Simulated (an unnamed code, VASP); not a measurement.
H: VASP beside the unnamed code

File INCAR:

```
SYSTEM = H
PREC = Accurate
ENCUT = 500
EDIFF = 1E-6
ISMEAR = 0
SIGMA = 0.02
LREAL = .False.
LASPH = .True.
NELM = 120
ALGO = Normal
ISIF = 2
LWAVE = .False.
LCHARG = .False.
GGA = PE
NBANDS = 10
GGA_COMPAT = .False.
```

Contents of KPOINTS:

```
regular mesh
0
Gamma
  9 9 6
  0 0 0
```

POSCAR

```
H
1.0
    3.7470861274      0.0000000000      0.0000000000
   -1.8735430637      3.2450717765      0.0000000000
    0.0000000000      0.0000000000      4.9306504445
H
4
Direct
    0.3333333333      0.6666666667      0.1738858178
    0.6666666667      0.3333333333      0.6738858178
    0.6666666667      0.3333333333      0.8261141822
    0.3333333333      0.6666666667      0.3261141822
```

Input for the unnamed code:

```yaml
crystal:
  lattice:
    - [3.7470861274, 0.0, 0.0]
    - [-1.8735430637, 3.2450717765, 0.0]
    - [0.0, 0.0, 4.9306504445]
  atoms:
    - { symbol: H, position: [0.3333333333, 0.6666666667, 0.1738858178] }
    - { symbol: H, position: [0.6666666667, 0.3333333333, 0.6738858178] }
    - { symbol: H, position: [0.6666666667, 0.3333333333, 0.8261141822] }
    - { symbol: H, position: [0.3333333333, 0.6666666667, 0.3261141822] }
basis:
  ecutwfc: 420
kpoints:
  mp_grid: { grid: [9, 9, 6] }
hamiltonian:
  xc: pbe
scf:
  occupations: { method: gaussian, width: 0.02 }
  initial_density: { chi_scale: 0.0 }
output:
  forces: true
  eigenvalues: true
  stress: true
```

Alike in both runs: task single point; functional PBE; k mesh 9 × 9 × 6; occupations gaussian, width 0.02 eV; no spin polarisation.

|  | VASP | unnamed code |
| --- | --- | --- |
| version | VASP 6.6.1 | unnamed code |
| potentials or method | VASP PAW PBE potentials, release 64 (H) | scalar-relativistic, plane waves, PAW |
| plane-wave cutoff (eV) | 500 | 420 |
| valence electrons in the cell | 4 | 4 |

```tsv
	VASP	unnamed code	unnamed code less VASP
gap on the k mesh at the Fermi level (eV)	9.21	9.21	-0.001
pressure (GPa)	-0.1	0.1	+0.22
rms of the force components (eV/Å)	0.005	0.000	-0.0047
```

Atom by atom the forces differ by 0.005 eV/Å (rms over components).

Time and hardware:

|  | VASP | unnamed code |
| --- | --- | --- |
| wall time | not given | 1.3 s |
| run on | 1 core | 1 thread |
| processor | Intel Xeon 8259CL | Arm Neoverse V1 |
| launch command | `mpirun -np 1 vasp_std > vasp.out` | `dft run input.yaml --threads 1 --pin off --max-ram 2560MiB --backend cpu --events-out ev --progress --plain --runs-dir out` |

Each time is that of a single run on a host shared with other jobs, which can slow it. A time includes anything else that the run computed. The unnamed code was a development build.
